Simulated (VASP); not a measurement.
# CdAs2C (P3m1) in VASP: a series of runs

CdAs2C is run at these levels: PBE; tasks: single point.

Program: VASP 6.6.1. These are calculated values, not measurements. Logs are shortened: lines on timing, memory, paths and dates and some standing lists are left out, and cuts for length are marked.

## (1) The cell of the first run

Symmetry: P3m1, No. 156, trigonal system. The conventional cell has a = 3.035 Å, b = 3.035 Å, c = 9.248 Å, α = 90.00°, β = 90.00°, γ = 120.00°. Cd (site symmetry 3m) has 6 Cd at 3.03 Å and 4 As at 3.09 to 3.70 Å within 4.0 Å. C (site symmetry 3m) has 4 As at 1.98 Å within 2.6 Å. Within 2.6 Å of As (site symmetry 3m) lie 3 C at 1.98 Å. Within 2.6 Å of As (site symmetry 3m) lie 1 C at 1.98 Å.

## (2) Single point, PBE

File INCAR:

```
  ALGO = Normal
  EDIFF = 1E-6
  ENCUT = 600
  GGA = PE
  GGA_COMPAT = F
  ISIF = 2
  ISMEAR = -1
  LASPH = T
  LCHARG = F
  LREAL = F
  LWAVE = F
  NBANDS = 21
  NELM = 120
  PREC = Accurate
  SIGMA = 0.02
```

File KPOINTS:

```
k-points
0
Gamma
  6 6 2
```

File POSCAR:

```
CdAs2C
1.0
    3.0347229467      0.0000000000      0.0000000000
   -1.5173614734      2.6281471653      0.0000000000
    0.0000000000      0.0000000000      9.2479045142
Cd C As
1 1 2
Direct
    0.3333333333      0.6666666667      0.0836718612
    0.6666666667      0.3333333333      0.5175185980
    0.3333333333      0.6666666667      0.4176920638
    0.6666666667      0.3333333333      0.7311174770
```

Potentials or basis: VASP PAW PBE potentials, release 64 (Cd, C, As).

On the command line:

```bash
$ cat potpaw_PBE.64/Cd/POTCAR potpaw_PBE.64/C/POTCAR potpaw_PBE.64/As/POTCAR > POTCAR
$ mpirun -np 1 vasp_std > vasp.out
```

OUTCAR:

```text
EDIFF = 1E-6
   ENCUT = 600
   GGA = PE
   ISIF = 2
   ISMEAR = -1
   LASPH = T
   LREAL = F
   NELM = 120
   PREC = Accurate

 ion  position               nearest neighbor table
   1  0.333  0.667  0.084-   3 3.09
   2  0.667  0.333  0.518-   4 1.98   3 1.98   3 1.98   3 1.98
   3  0.333  0.667  0.418-   2 1.98   2 1.98   2 1.98   1 3.09
   4  0.667  0.333  0.731-   2 1.98

  LATTYP: Found a hexagonal cell.
 ALAT       =     3.0347229467
 C/A-ratio  =     3.0473636891

  Lattice vectors:

 A1 = (   3.0347229467,   0.0000000000,   0.0000000000)
 A2 = (  -1.5173614734,   2.6281471653,   0.0000000000)
 A3 = (   0.0000000000,   0.0000000000,   9.2479045142)

Analysis of symmetry for initial positions (statically):
=====================================================================
 Subroutine PRICEL returns:
 Original cell was already a primitive cell.

 Routine SETGRP: Setting up the symmetry group for a
 hexagonal supercell.

 Subroutine GETGRP returns: Found  6 space group operations
 (whereof  6 operations were pure point group operations)
 out of a pool of 24 trial point group operations.

The static configuration has the point symmetry C_3v.

Analysis of symmetry for dynamics (positions and initial velocities):
=====================================================================
 Subroutine PRICEL returns:
 Original cell was already a primitive cell.

 Routine SETGRP: Setting up the symmetry group for a
 hexagonal supercell.

 Subroutine GETGRP returns: Found  6 space group operations
 (whereof  6 operations were pure point group operations)
 out of a pool of 24 trial point group operations.

The dynamic configuration has the point symmetry C_3v.

 Subroutine INISYM returns: Found  6 space group operations
 (whereof  6 operations are pure point group operations),
 and found     1 'primitive' translations

----------------------------------------------------------------------------------------

                                     Primitive cell

  volume of cell :      73.7585

  direct lattice vectors                    reciprocal lattice vectors
     3.034722947  0.000000000  0.000000000     0.329519372  0.190248098  0.000000000
    -1.517361473  2.628147165  0.000000000     0.000000000  0.380496196  0.000000000
     0.000000000  0.000000000  9.247904514     0.000000000  0.000000000  0.108132604

  length of vectors
     3.034722947  3.034722947  9.247904514     0.380496196  0.380496196  0.108132604

  position of ions in fractional coordinates (direct lattice)
     0.333333333  0.666666667  0.083671861
     0.666666667  0.333333333  0.517518598
     0.333333333  0.666666667  0.417692064
     0.666666667  0.333333333  0.731117477

  ion indices of the primitive-cell ions
   primitive index   ion index
                 1           1
                 2           2
                 3           3
                 4           4

----------------------------------------------------------------------------------------

 KPOINTS: k-points

Automatic generation of k-mesh.
 Grid dimensions read from file:
 generate k-points for:    6    6    2

 Generating k-lattice:

  Cartesian coordinates                     Fractional coordinates (reciprocal lattice)
     0.054919895  0.031708016  0.000000000     0.166666667 -0.000000000  0.000000000
     0.000000000  0.063416033  0.000000000     0.000000000  0.166666667  0.000000000
     0.000000000  0.000000000  0.054066302     0.000000000  0.000000000  0.500000000

  Length of vectors
     0.063416033  0.063416033  0.054066302

  Shift w.r.t. Gamma in fractional coordinates (k-lattice)
     0.000000000  0.000000000  0.000000000

 Subroutine IBZKPT returns following result:
 ===========================================

 Found     14 irreducible k-points:

 Following reciprocal coordinates:
            Coordinates               Weight
  0.000000  0.000000  0.000000      1.000000
  0.166667  0.000000  0.000000      6.000000
  0.333333 -0.000000  0.000000      6.000000
  0.500000  0.000000  0.000000      3.000000
  0.166667  0.166667  0.000000      6.000000
  0.333333  0.166667  0.000000     12.000000
  0.333333  0.333333  0.000000      2.000000
  0.000000  0.000000  0.500000      1.000000
  0.166667  0.000000  0.500000      6.000000
  0.333333 -0.000000  0.500000      6.000000
  0.500000  0.000000  0.500000      3.000000
  0.166667  0.166667  0.500000      6.000000
  0.333333  0.166667  0.500000     12.000000
  0.333333  0.333333  0.500000      2.000000
   k-points           NKPTS =     14   k-points in BZ     NKDIM =     14   number of bands    NBANDS=     21
   number of dos      NEDOS =    301   number of ions     NIONS =      4
   total plane-waves  NPLWV =  46080
   dimension x,y,z NGX =    24 NGY =   24 NGZ =   80
   dimension x,y,z NGXF=    48 NGYF=   48 NGZF=  160
   ions per type =               1   1   2
   NGX,Y,Z   is equivalent  to a cutoff of  13.15, 13.15, 14.38 a.u.
   NGXF,Y,Z  is equivalent  to a cutoff of  26.30, 26.30, 28.76 a.u.
 SYSTEM =  unknown system
   PREC   = accura    normal or accurate (medium, high low for compatibility)
   ISTART =      0    job   : 0-new  1-cont  2-samecut
   ICHARG =      2    charge: 1-file 2-atom 10-const
   ISPIN  =      1    spin polarized calculation?
   LNONCOLLINEAR =      F non collinear calculations
   LSORBIT =      F    spin-orbit coupling
   LASPH  =      T    aspherical Exc in radial PAW
   ENCUT  =  600.0 eV  44.10 Ry    6.64 a.u.   6.06  6.06 18.47*2*pi/ulx,y,z
   NELM   =    120;   NELMIN=  2; NELMDL= -5     # of ELM steps
   EDIFF  = 0.1E-05   stopping-criterion for ELM
   LREAL  =      F    real-space projection
   EDIFFG = 0.1E-04   stopping-criterion for IOM
   NSW    =      0    number of steps for IOM
   IBRION =     -1    ionic relax: 0-MD 1-quasi-New 2-CG
   NFREE  =      0    steps in history (QN), initial steepest desc. (CG)
   ISIF   =      2    stress and relaxation
   ISYM   =      2    0-nonsym 1-usesym 2-fastsym
   POTIM  = 0.5000    time-step for ionic-motion
   TEBEG  =    0.0;   TEEND  =   0.0 temperature during run
   PSTRESS=    0.0 pullay stress
   NELECT =      26.0000    total number of electrons
   NUPDOWN=      -1.0000    fix difference up-down
   EMIN   =  10.00;   EMAX   =-10.00  energy-range for DOS
   EFERMI =   0.00;   METHOD = LEGACY
   ISMEAR =    -1;   SIGMA  =   0.02  broadening in eV -4-tet -1-fermi 0-gaus
   EFERMI_NEDOS =   21; number of points for ismear=-14 and -15
   IALGO  =     38    algorithm
   IMIX   =      4    mixing-type and parameters
     AMIX     =   0.40;   BMIX     =  1.00
     AMIX_MAG =   1.60;   BMIX_MAG =  1.00
  volume/ion in A,a.u.               =      18.44       124.44
  Fermi-wavevector in a.u.,A,eV,Ry     =   1.156455  2.185382 18.196258  1.337387
  Thomas-Fermi vector in A             =   2.293075
   LORBIT       =      0    0 simple, 1 ext, 2 COOP (PROOUT), +10 PAW based schemes
   GGA     = PE    functional components
   LHFCALC =     F    Hartree Fock is set to
   AEXX    =    0.0000 exact exchange contribution
   IVDW    =     0    specifies the selected vdW correction
   LEPSILON=     F    determine dielectric tensor
   LRPA    =     F    only Hartree local field effects (RPA)
 non-spin polarized calculation
  energy-cutoff  :      600.00
  volume of cell :       73.76
 maximum number of plane-waves:      2490
   NGX = 13   NGY = 13   NGZ = 37

 number of electron      25.9999998 magnetization

 Free energy of the ion-electron system (eV)
  ---------------------------------------------------
  ext. energy  EPLUGINS =         0.00000000
  ---------------------------------------------------
  free energy    TOTEN  =       -17.29047207 eV

  energy without entropy =      -17.28355508  energy(sigma->0) =      -17.28701357

 E-fermi :   4.4802     XC(G=0): -10.2924

 val. band max:        4.4448948700   @ k =   0.3333   0.1667   0.5000
 cond. band min:       4.4959295025   @ k =   0.3333   0.1667   0.0000
 fundamental gap:      0.0510346325
 Fermi energy:         4.4801933470

 k-point     1 :       0.0000    0.0000    0.0000
  band No.  band energies     occupation
      1     -13.0300      2.00000
      2      -8.7153      2.00000
      3      -4.5826      2.00000
      4      -4.0822      2.00000
      5      -4.0822      2.00000
      6      -3.9480      2.00000
[... 13 lines left out ...]
     20      14.6992      0.00000
     21      16.0977      0.00000

 k-point     2 :       0.1667    0.0000    0.0000
  band No.  band energies     occupation
      1     -12.5091      2.00000
      2      -8.2255      2.00000
      3      -4.4221      2.00000
      4      -4.1463      2.00000
      5      -3.8699      2.00000
      6      -3.7583      2.00000
[... 13 lines left out ...]
     20      13.7711      0.00000
     21      14.4206      0.00000

 k-point     3 :       0.3333   -0.0000    0.0000
  band No.  band energies     occupation
      1     -11.0076      2.00000
      2      -6.9761      2.00000
      3      -4.5544      2.00000
      4      -4.2983      2.00000
      5      -4.0684      2.00000
      6      -3.7558      2.00000
[... 13 lines left out ...]
     20      10.7924      0.00000
     21      12.9477      0.00000
[... 217 lines left out ...]
 k-point    13 :       0.3333    0.1667    0.5000
  band No.  band energies     occupation
      1      -9.6659      2.00000
      2      -6.6086      2.00000
      3      -4.9780      2.00000
      4      -4.3953      2.00000
      5      -4.1715      2.00000
      6      -3.7961      2.00000
[... 13 lines left out ...]
     20      11.3859      0.00000
     21      11.9363      0.00000

 k-point    14 :       0.3333    0.3333    0.5000
  band No.  band energies     occupation
      1      -8.3704      2.00000
      2      -7.1802      2.00000
      3      -4.6260      2.00000
      4      -4.0409      2.00000
      5      -4.0327      2.00000
      6      -3.8948      2.00000
[... 13 lines left out ...]
     20      11.1054      0.00000
     21      12.4437      0.00000

------------------------ aborting loop because EDIFF is reached ----------------------------------------

  FORCE on cell =-STRESS in cart. coord.  units (eV):
  Direction    XX          YY          ZZ          XY          YZ          ZX
  --------------------------------------------------------------------------------------
  -------------------------------------------------------------------------------------
  Total        1.5854043      1.5854043      1.2810295     -0.0000000      0.0000000      0.0000000
  in kB       34.4380491     34.4380491     27.8264398     -0.0000000      0.0000000      0.0000000
  external PRESSURE =      32.2341793 kB  Pullay stress =       0.0000000 kB

 VOLUME and BASIS-vectors are now :
 -----------------------------------------------------------------------------
  energy-cutoff  :      600.00
  volume of cell :       73.76
      direct lattice vectors                 reciprocal lattice vectors
     3.034722947  0.000000000  0.000000000     0.329519372  0.190248098  0.000000000
    -1.517361473  2.628147165  0.000000000     0.000000000  0.380496196  0.000000000
     0.000000000  0.000000000  9.247904514     0.000000000  0.000000000  0.108132604

 POSITION                                       TOTAL-FORCE (eV/Angst)
 -----------------------------------------------------------------------------------
     -0.00000      1.75210      0.77379         0.000000      0.000000     -0.002110
      1.51736      0.87605      4.78596        -0.000000     -0.000000      0.210017
     -0.00000      1.75210      3.86278         0.000000      0.000000     -0.407800
      1.51736      0.87605      6.76130         0.000000      0.000000      0.199892
 -----------------------------------------------------------------------------------
    total drift:                               -0.000000     -0.000000      0.000110

  FREE ENERGIE OF THE ION-ELECTRON SYSTEM (eV)
  ---------------------------------------------------
  free  energy   TOTEN  =       -17.2904720693 eV

  energy  without entropy=      -17.2835550757  energy(sigma->0) =      -17.28701357
```

It took 31 s on 1 thread of Intel Xeon 8481C, shared host; peak memory 0.21 GiB.

What came out:

| Property | Result |
| --- | --- |
| Free energy | -17.2905 eV |
| Pressure | 3.2 GPa |
| Largest force | 0.408 eV/Å |
| Band gap on the k mesh | zero (bands 13 and 14 overlap by 2.24 eV) |

Forces on the atoms (eV/Å):
```
Cd   0.000  0.000 -0.002
C    0.000  0.000  0.210
As   0.000  0.000 -0.408
As   0.000  0.000  0.200
```

Stress tensor (GPa, compression positive):
```
3.44 0.00 0.00
0.00 3.44 0.00
0.00 0.00 2.78
```

Caveat: the k points lie up to 0.40 Å⁻¹ apart, too coarse for converged energies and pressures of a metal.

## (3) Single point, PBE

File INCAR:

```
SYSTEM = CdAs2C
  PREC = Accurate
  ENCUT = 600
  EDIFF = 1E-6
  ISMEAR = -1
  SIGMA = 0.02
  LREAL = .False.
  LASPH = .True.
  NELM = 120
  ALGO = Normal
  ISIF = 2
  LWAVE = .False.
  LCHARG = .True.
  GGA = PE
  LELF = .True.
  LVHAR = .True.
  NBANDS = 21
  GGA_COMPAT = .False.
```

File KPOINTS:

```
Automatic mesh
0
Gamma
  9 9 2
  0 0 0
```

POSCAR is that of step 2.

Potentials or basis: VASP PAW PBE potentials, release 64 (Cd, C, As).

On the command line:

```bash
$ cat potpaw_PBE.64/Cd/POTCAR potpaw_PBE.64/C/POTCAR potpaw_PBE.64/As/POTCAR > POTCAR
$ mpirun -np 1 vasp_std > vasp.out
```

It took 40 s on 1 thread of Intel Xeon (Emerald Rapids), shared host; peak memory 0.23 GiB.

Results (log left out):

```yaml
Free_energy: -17.3689 eV
Pressure: 2.7 GPa
Largest_force: 0.500 eV/Å
Band_gap_on_the_k_mesh: zero (bands 13 and 14 overlap by 2.43 eV)
```

Forces in eV/Å, atoms in the order of the input:
```
Cd   0.000  0.000  0.010
C    0.000  0.000  0.254
As   0.000  0.000 -0.500
As   0.000  0.000  0.237
```

Stress tensor (GPa, compression positive):
```
2.62 0.00 0.00
0.00 2.62 0.00
0.00 0.00 2.94
```

Levels at points of the mesh, in eV from the Fermi level:
```csv
k point,band 11,band 12,band 13,band 14,band 15,band 16
"(0.00, 0.00, 0.00)",-2.24,-2.24,1.96,3.15,4.00,4.00
"(0.00, 0.00, 0.50)",-2.24,-2.24,-0.01,3.06,4.00,4.00
```

The gap in the log of VASP goes by the Fermi energy; the results here count the filled bands.